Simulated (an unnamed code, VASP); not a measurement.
One calculation of Lu, two programs

The input INCAR:

```
  ALGO = Normal
  EDIFF = 1E-6
  ENCUT = 520
  GGA = PE
  ISIF = 2
  ISMEAR = -1
  LASPH = True
  LCHARG = False
  LREAL = False
  LWAVE = False
  NBANDS = 32
  NELM = 80
  PREC = Accurate
  SIGMA = 0.03
```

File KPOINTS:

```
k-points
0
Gamma
  11 11 11
```

The input POSCAR:

```
Lu
1.0
    0.0000000000      3.6622476364      3.6622476364
    3.6622476364      0.0000000000      3.6622476364
    3.6622476364      3.6622476364      0.0000000000
Lu
2
Direct
    0.0000000000      0.0000000000      0.0000000000
    0.2500000000      0.2500000000      0.2500000000
```

Input for the unnamed code:

```yaml
crystal:
  lattice:
    - [0.0, 3.6622476364, 3.6622476364]
    - [3.6622476364, 0.0, 3.6622476364]
    - [3.6622476364, 3.6622476364, 0.0]
  atoms:
    - { symbol: Lu, position: [0.0, 0.0, 0.0] }
    - { symbol: Lu, position: [0.25, 0.25, 0.25] }
kpoints:
  mp_grid: { grid: [11, 11, 11] }
scf:
  occupations: { method: fermi_dirac, width: 0.03 }
hamiltonian:
  xc: pbe
  pseudopotentials: { kind: all_electron, lapw: { basis_error: 0.0005 } }
output:
  forces: true
  stress: true
  eigenvalues: true
```

Change from the starting cell: volume scaled by 0.975.

Alike in both runs: task single point; functional PBE; k mesh 11 × 11 × 11; occupations fermi-dirac, width 0.03 eV; no spin polarisation.

```csv
,VASP,unnamed code
version,VASP 6.6.1,unnamed code
potentials or method,"VASP PAW PBE potentials, release 64 (Lu), cutoff 520 eV","all-electron LAPW, scalar-relativistic"
```

```tsv
	VASP	unnamed code	unnamed code less VASP
pressure (GPa)	0.4	0.3	-0.03
```

The unnamed code ran all-electron here, and VASP with PAW potentials.

Neither program's run includes spin-orbit coupling.

How long it took:

- unnamed code: 51 s of wall time on 1 thread (processor not recorded), started by `dft run input.yaml --threads 1 --pin off --max-ram 2048MiB --backend cpu --events-out ev --progress --plain --runs-dir out`.

Each run was timed once on a shared host, so it is rough. A time includes anything else that the run computed. The unnamed code was a development build. These times show the scale of the cost.
